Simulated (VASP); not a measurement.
# LiB18N18 (a cell with a defect) in VASP: single point with PBE0

Aim: the single point of LiB18N18 (a cell with a defect) with PBE0.

Program: VASP 6.6.1. These are calculated values, not measurements. Logs are shortened: lines on timing, memory, paths and dates and some standing lists are left out, and cuts for length are marked.

## Step 1: The cell of the first run

The cell holds a defect, 37 atoms: a = 7.465 Å, b = 7.465 Å, c = 6.495 Å, α = 90.00°, β = 90.00°, γ = 120.00°.

## Step 2: Single point, PBE0

POSCAR

```
LiB18N18
1.0
    7.4650312800      0.0000000000      0.0000000000
   -3.7325156400      6.4649067300      0.0000000000
    0.0000000000      0.0000000000      6.4954828800
B N Li
18 18 1
Direct
    0.1104623100      0.2221840000      0.2405862700
    0.2214721500      0.1107760700      0.7618189600
    0.1110606100      0.5567783900      0.2430968900
    0.2203911200      0.4440237400      0.7672732400
    0.1114420500      0.8893312300      0.2481102800
    0.2225098400      0.7782745500      0.7537362200
    0.4433543900      0.2199982900      0.2285560400
    0.5564693200      0.1112012800      0.7595253300
    0.4425827900      0.5581953900      0.2085858100
    0.5573104000      0.4434772600      0.8024281200
    0.4439976500      0.8897150100      0.2430871100
    0.5567599300      0.7803914800      0.7672676700
    0.7780157100      0.2227604800      0.2447793800
    0.8890332200      0.1117484800      0.7523787700
    0.7807751600      0.5574206200      0.2285701000
    0.8895830600      0.4443150800      0.7595373800
    0.7785913200      0.8903131600      0.2405869600
    0.8900076500      0.7793110000      0.7618261000
    0.1115508800      0.2228316800      0.7574071900
    0.2225296100      0.1119477100      0.2426638100
    0.1115085500      0.5559908500      0.7543108400
    0.2224846900      0.4451752100      0.2317595200
    0.1114202800      0.8893641200      0.7516586700
    0.2223799500      0.7783957900      0.2482490100
    0.4449863900      0.2232568200      0.7740139200
    0.5556826900      0.1118824000      0.2430567700
    0.4453187700      0.5554637800      0.7824348800
    0.5553552100      0.4454186700      0.2143402100
    0.4447940300      0.8892760200      0.7543033000
    0.5556011500      0.7782928700      0.2317491800
    0.7779880000      0.2227959500      0.7538922400
    0.8890108900      0.1117651700      0.2496894700
    0.7775308800      0.5557988300      0.7740388800
    0.8888933700      0.4450936700      0.2430693100
    0.7779515900      0.8892317900      0.7574077800
    0.8888266800      0.7782452700      0.2426727000
    0.5150806500      0.4855439900      0.5037598300
```

INCAR.step1

```
SYSTEM = LiB18N18
  PREC = Accurate
  ENCUT = 650
  EDIFF = 1E-5
  ISMEAR = -1
  SIGMA = 0.01
  LREAL = Auto
  LASPH = .TRUE.
  NELM = 120
  ALGO = Normal
  ISIF = 2
  LWAVE = .TRUE.
  GGA = PE
  NELECT = 146.0
  NBANDS = 98
  GGA_COMPAT = .FALSE.
```

INCAR.step2

```
SYSTEM = LiB18N18
  PREC = Accurate
  ENCUT = 650
  EDIFF = 1E-6
  ISMEAR = -1
  SIGMA = 0.01
  LREAL = Auto
  LASPH = .TRUE.
  NELM = 120
  ALGO = Normal
  ISIF = 2
  LWAVE = .FALSE.
  LCHARG = .TRUE.
  GGA = PE
  LHFCALC = .TRUE.
  AEXX = 0.25
  PRECFOCK = Fast
  LELF = .TRUE.
  LVHAR = .TRUE.
  ISTART = 1
  NELECT = 146.0
  NBANDS = 98
  GGA_COMPAT = .FALSE.
```

KPOINTS

```
Automatic mesh
0
G
  1 1 1
  0 0 0
```

Potentials or basis: VASP PAW PBE potentials, release 64 (B, N, Li_sv).

Started as:

```console
cat potpaw_PBE.64/B/POTCAR potpaw_PBE.64/N/POTCAR potpaw_PBE.64/Li_sv/POTCAR > POTCAR
cp INCAR.step1 INCAR
mpirun -np 1 vasp_gam > vasp.out
cp INCAR.step2 INCAR
mpirun -np 1 vasp_gam > vasp.out
```

OUTCAR:

```text
SYSTEM = LiB18N18
   PREC = Accurate
   ENCUT = 650
   EDIFF = 1E-6
   ISMEAR = -1
   LREAL = Auto
   LASPH = .TRUE.
   NELM = 120
   ISIF = 2
   GGA = PE
   LHFCALC = .TRUE.
   AEXX = 0.25
   PRECFOCK = Fast
   ISTART = 1
   NELECT = 146.0

 ion  position               nearest neighbor table
   1  0.110  0.222  0.241-  32 1.43  20 1.44  22 1.44
   2  0.221  0.111  0.762-  23 1.43  19 1.44  25 1.45
   3  0.111  0.557  0.243-  24 1.43  34 1.44  22 1.44
   4  0.220  0.444  0.767-  21 1.43  19 1.43  27 1.46
   5  0.111  0.889  0.248-  24 1.43  36 1.44  20 1.44
   6  0.223  0.778  0.754-  23 1.44  21 1.44  29 1.44
   7  0.443  0.220  0.229-  26 1.43  20 1.43  28 1.46
   8  0.556  0.111  0.760-  31 1.43  29 1.44  25 1.45
   9  0.443  0.558  0.209-  30 1.43  22 1.43  28 1.46  37 2.13
  10  0.557  0.443  0.802-  33 1.44  25 1.44  27 1.45  37 2.02
  11  0.444  0.890  0.243-  24 1.43  26 1.44  30 1.44
  12  0.557  0.780  0.767-  29 1.43  35 1.43  27 1.46
  13  0.778  0.223  0.245-  32 1.44  26 1.44  34 1.44
  14  0.889  0.112  0.752-  31 1.44  35 1.44  19 1.44
  15  0.781  0.557  0.229-  34 1.43  36 1.43  28 1.46
  16  0.890  0.444  0.760-  31 1.43  21 1.44  33 1.45
[... 8 lines left out ...]
  25  0.445  0.223  0.774-  10 1.44   2 1.45   8 1.45
  26  0.556  0.112  0.243-   7 1.43  11 1.44  13 1.44
  27  0.445  0.555  0.782-  10 1.45   4 1.46  12 1.46  37 2.02
  28  0.555  0.445  0.214-   9 1.46   7 1.46  15 1.46  37 1.95
  29  0.445  0.889  0.754-  12 1.43   8 1.44   6 1.44
  30  0.556  0.778  0.232-   9 1.43  17 1.44  11 1.44
  31  0.778  0.223  0.754-   8 1.43  16 1.43  14 1.44
  32  0.889  0.112  0.250-   1 1.43  17 1.43  13 1.44
  33  0.778  0.556  0.774-  10 1.44  18 1.45  16 1.45
  34  0.889  0.445  0.243-  15 1.43   3 1.44  13 1.44
  35  0.778  0.889  0.757-  12 1.43  18 1.44  14 1.44
  36  0.889  0.778  0.243-  15 1.43  17 1.44   5 1.44
  37  0.515  0.486  0.504-  28 1.95  10 2.02  27 2.02   9 2.13

  LATTYP: Found a hexagonal cell.
 ALAT       =     7.4650312800
 C/A-ratio  =     0.8701213212

  Lattice vectors:

 A1 = (   7.4650312800,   0.0000000000,   0.0000000000)
 A2 = (  -3.7325156400,   6.4649067300,   0.0000000000)
 A3 = (   0.0000000000,   0.0000000000,   6.4954828800)

Analysis of symmetry for initial positions (statically):
=====================================================================
 Subroutine PRICEL returns:
 Original cell was already a primitive cell.

 Routine SETGRP: Setting up the symmetry group for a
 hexagonal supercell.

 Subroutine GETGRP returns: Found  1 space group operations
 (whereof  1 operations were pure point group operations)
 out of a pool of 24 trial point group operations.

The static configuration has the point symmetry C_1 .

Analysis of symmetry for dynamics (positions and initial velocities):
=====================================================================
 Subroutine PRICEL returns:
 Original cell was already a primitive cell.

 Routine SETGRP: Setting up the symmetry group for a
 hexagonal supercell.

 Subroutine GETGRP returns: Found  1 space group operations
 (whereof  1 operations were pure point group operations)
 out of a pool of 24 trial point group operations.

The dynamic configuration has the point symmetry C_1 .

 Subroutine INISYM returns: Found  1 space group operations
 (whereof  1 operations are pure point group operations),
 and found     1 'primitive' translations

----------------------------------------------------------------------------------------

                                     Primitive cell

  volume of cell :     313.4768

  direct lattice vectors                    reciprocal lattice vectors
     7.465031280  0.000000000  0.000000000     0.133957912  0.077340636  0.000000000
    -3.732515640  6.464906730  0.000000000     0.000000000  0.154681273  0.000000000
     0.000000000  0.000000000  6.495482880     0.000000000  0.000000000  0.153953142

  length of vectors
     7.465031280  7.465031281  6.495482880     0.154681273  0.154681273  0.153953142

  position of ions in fractional coordinates (direct lattice)
     0.110462310  0.222184000  0.240586270
     0.221472150  0.110776070  0.761818960
     0.111060610  0.556778390  0.243096890
     0.220391120  0.444023740  0.767273240
     0.111442050  0.889331230  0.248110280
     0.222509840  0.778274550  0.753736220
[... 29 lines left out ...]
     0.888826680  0.778245270  0.242672700
     0.515080650  0.485543990  0.503759830

  ion indices of the primitive-cell ions
   primitive index   ion index
                 1           1
                 2           2
                 3           3
                 4           4
                 5           5
                 6           6
[... 29 lines left out ...]
                36          36
                37          37

----------------------------------------------------------------------------------------

 KPOINTS: Automatic mesh

Automatic generation of k-mesh.
 Grid dimensions read from file:
 generate k-points for:    1    1    1

 Generating k-lattice:

  Cartesian coordinates                     Fractional coordinates (reciprocal lattice)
     0.133957912  0.077340636  0.000000000     1.000000000  0.000000000  0.000000000
     0.000000000  0.154681273  0.000000000     0.000000000  1.000000000  0.000000000
     0.000000000  0.000000000  0.153953142     0.000000000  0.000000000  1.000000000

  Length of vectors
     0.154681273  0.154681273  0.153953142

  Shift w.r.t. Gamma in fractional coordinates (k-lattice)
     0.000000000  0.000000000  0.000000000

 Subroutine IBZKPT returns following result:
 ===========================================

 Found      1 irreducible k-points:

 Following reciprocal coordinates:
            Coordinates               Weight
  0.000000  0.000000  0.000000      1.000000
   k-points           NKPTS =      1   k-points in BZ     NKDIM =      1   number of bands    NBANDS=     98
   number of dos      NEDOS =    301   number of ions     NIONS =     37
   total plane-waves  NPLWV = 221184
   dimension x,y,z NGX =    64 NGY =   64 NGZ =   54
   dimension x,y,z NGXF=   128 NGYF=  128 NGZF=  108
   ions per type =              18  18   1
   NGX,Y,Z   is equivalent  to a cutoff of  14.25, 14.25, 13.82 a.u.
   NGXF,Y,Z  is equivalent  to a cutoff of  28.51, 28.51, 27.64 a.u.
 SYSTEM =  LiB18N18
   PREC   = accura    normal or accurate (medium, high low for compatibility)
   ISTART =      1    job   : 0-new  1-cont  2-samecut
   ICHARG =      0    charge: 1-file 2-atom 10-const
   ISPIN  =      1    spin polarized calculation?
   LNONCOLLINEAR =      F non collinear calculations
   LSORBIT =      F    spin-orbit coupling
   LASPH  =      T    aspherical Exc in radial PAW
   ENCUT  =  650.0 eV  47.77 Ry    6.91 a.u.  15.52 15.52 13.50*2*pi/ulx,y,z
   NELM   =    120;   NELMIN=  2; NELMDL=  0     # of ELM steps
   EDIFF  = 0.1E-05   stopping-criterion for ELM
   LREAL  =      T    real-space projection
   EDIFFG = 0.1E-04   stopping-criterion for IOM
   NSW    =      0    number of steps for IOM
   IBRION =     -1    ionic relax: 0-MD 1-quasi-New 2-CG
   NFREE  =      0    steps in history (QN), initial steepest desc. (CG)
   ISIF   =      2    stress and relaxation
   ISYM   =      3    0-nonsym 1-usesym 2-fastsym
   POTIM  = 0.5000    time-step for ionic-motion
   TEBEG  =    0.0;   TEEND  =   0.0 temperature during run
   PSTRESS=    0.0 pullay stress
   NELECT =     146.0000    total number of electrons
   NUPDOWN=      -1.0000    fix difference up-down
   EMIN   =  10.00;   EMAX   =-10.00  energy-range for DOS
   EFERMI =   0.00;   METHOD = LEGACY
   ISMEAR =    -1;   SIGMA  =   0.01  broadening in eV -4-tet -1-fermi 0-gaus
   EFERMI_NEDOS =   21; number of points for ismear=-14 and -15
   IALGO  =     38    algorithm
   IMIX   =      1    mixing-type and parameters
     AMIX     =   0.40;   BMIX     =  1.00
     AMIX_MAG =   1.60;   BMIX_MAG =  1.00
  volume/ion in A,a.u.               =       8.47        57.17
  Fermi-wavevector in a.u.,A,eV,Ry     =   1.268987  2.398039 21.909859  1.610329
  Thomas-Fermi vector in A             =   2.402053
   LORBIT       =      0    0 simple, 1 ext, 2 COOP (PROOUT), +10 PAW based schemes
   GGA     = PE    functional components
   LHFCALC =     T    Hartree Fock is set to
   PRECFOCK=fast      Normal, Fast or Accurate (Low or Medium for compatibility)
   ENCUT4O =  -1.0   cutoff for four orbital integrals eV
   NKREDX  =     1    reduce k-point grid by
   NKREDY  =     1    reduce k-point grid by
   NKREDZ  =     1    reduce k-point grid by
   AEXX    =    0.2500 exact exchange contribution
   HFSCREEN=    0.0000 screening length (either q_TF or 0.3 A-1)
   HFSCREENC=   0.0000 screening length for correlation (either q_TF or 0.3 A-1)
   ENCUTFOCK=  -1.0 apply spherical cutoff to Coloumb kernel
   IVDW    =     0    specifies the selected vdW correction
   LEPSILON=     F    determine dielectric tensor
   LRPA    =     F    only Hartree local field effects (RPA)
 non-spin polarized calculation
  energy-cutoff  :      650.00
  volume of cell :      313.48
 maximum number of plane-waves:      5900
 NGX is ok and might be reduce to    64

 number of electron     146.0000002 magnetization

 Free energy of the ion-electron system (eV)
  ---------------------------------------------------
  ext. energy  EPLUGINS =         0.00000000
  ---------------------------------------------------
  free energy    TOTEN  =      -390.26941295 eV

  energy without entropy =     -390.26941295  energy(sigma->0) =     -390.26941295

 E-fermi :   1.7357     XC(G=0):  -8.1127

 val. band max:        1.4483037120   @ k =   0.0000   0.0000   0.0000
 cond. band min:       8.4162547949   @ k =   0.0000   0.0000   0.0000
 fundamental gap:      6.9679510829
 Fermi energy:         1.7356617104

 k-point     1 :       0.0000    0.0000    0.0000
  band No.  band energies     occupation
      1     -46.5251      2.00000
      2     -18.1928      2.00000
      3     -17.7968      2.00000
      4     -16.1951      2.00000
      5     -16.0598      2.00000
      6     -15.9939      2.00000
[... 77 lines left out ...]
     84      10.8769      0.00000
     85      11.2277      0.00000
 [bands above 85 left out]

------------------------ aborting loop because EDIFF is reached ----------------------------------------

  FORCE on cell =-STRESS in cart. coord.  units (eV):
  Direction    XX          YY          ZZ          XY          YZ          ZX
  --------------------------------------------------------------------------------------
  -------------------------------------------------------------------------------------
  Total       -1.1728847     -1.3895446      5.4771761     -0.1885723      0.1191077     -0.2041453
  in kB       -5.9946049     -7.1019523     27.9938058     -0.9637914      0.6087585     -1.0433849
  external PRESSURE =       4.9657496 kB  Pullay stress =       0.0000000 kB

 VOLUME and BASIS-vectors are now :
 -----------------------------------------------------------------------------
  energy-cutoff  :      650.00
  volume of cell :      313.48
      direct lattice vectors                 reciprocal lattice vectors
     7.465031280  0.000000000  0.000000000     0.133957912  0.077340636  0.000000000
    -3.732515640  6.464906730  0.000000000     0.000000000  0.154681273  0.000000000
     0.000000000  0.000000000  6.495482880     0.000000000  0.000000000  0.153953142

 POSITION                                       TOTAL-FORCE (eV/Angst)
 -----------------------------------------------------------------------------------
     -0.00470      1.43640      1.56272        -0.002700     -0.016708     -0.005374
      1.23982      0.71616      4.94838        -0.016857     -0.008718      0.008172
     -1.24911      3.59952      1.57903        -0.012806      0.021568     -0.016074
     -0.01210      2.87057      4.98381        -0.047768     -0.026727      0.015066
     -2.48752      5.74944      1.61160         0.011746     -0.007638     -0.019720
     -1.24388      5.03147      4.89588        -0.000533      0.000463      0.002300
[... 29 lines left out ...]
      3.73031      5.03128      1.57628        -0.020462     -0.024570     -0.012099
      2.03279      3.13900      3.27216        -0.016634      0.009168      0.011711
 -----------------------------------------------------------------------------------
    total drift:                                0.000021      0.000414     -0.006403

  FREE ENERGIE OF THE ION-ELECTRON SYSTEM (eV)
  ---------------------------------------------------
  free  energy   TOTEN  =      -390.2694129515 eV

  energy  without entropy=     -390.2694129515  energy(sigma->0) =     -390.26941295
```

It took 3.1 min on 1 thread of Intel Xeon (Emerald Rapids), shared host; peak memory 0.53 GiB.

What came out:

* Free energy: -390.2694 eV
* Largest force: 0.074 eV/Å

Forces on the atoms (eV/Å):
```
B   -0.003 -0.017 -0.005
B   -0.017 -0.009  0.008
B   -0.013  0.022 -0.016
B   -0.048 -0.027  0.015
B    0.012 -0.008 -0.020
B   -0.001  0.000  0.002
B    0.002 -0.059 -0.014
B    0.026 -0.003  0.014
B   -0.033  0.019  0.006
B    0.033 -0.019 -0.031
B   -0.025  0.001 -0.016
B    0.000  0.055  0.015
B    0.002 -0.001 -0.001
B   -0.009  0.005  0.022
B    0.051  0.028 -0.014
B    0.016 -0.020  0.014
B    0.014  0.010 -0.005
B   -0.001  0.018  0.008
N    0.023  0.016  0.010
N    0.012  0.030 -0.012
N    0.011 -0.001  0.024
N    0.040  0.012  0.006
N   -0.002  0.002  0.036
N    0.008 -0.004 -0.012
N   -0.012  0.045 -0.015
N   -0.010  0.011 -0.018
N    0.035 -0.021 -0.056
N   -0.020  0.011  0.071
N    0.005 -0.009  0.024
N    0.008 -0.042  0.006
N   -0.005  0.003  0.014
N    0.000  0.001 -0.035
N   -0.045 -0.013 -0.015
N   -0.014  0.003 -0.018
N   -0.003 -0.028  0.010
N   -0.020 -0.025 -0.012
Li  -0.017  0.009  0.012
```

Caveat: the k points lie up to 0.97 Å⁻¹ apart, too coarse for converged energies, forces and pressures; the cell carries a net charge on a neutralising background, which shifts energy and pressure; the cell is charged against a uniform background, so pressure and absolute levels hang on convention; the PAW data sets were made with another functional, which shifts forces and pressure a little.
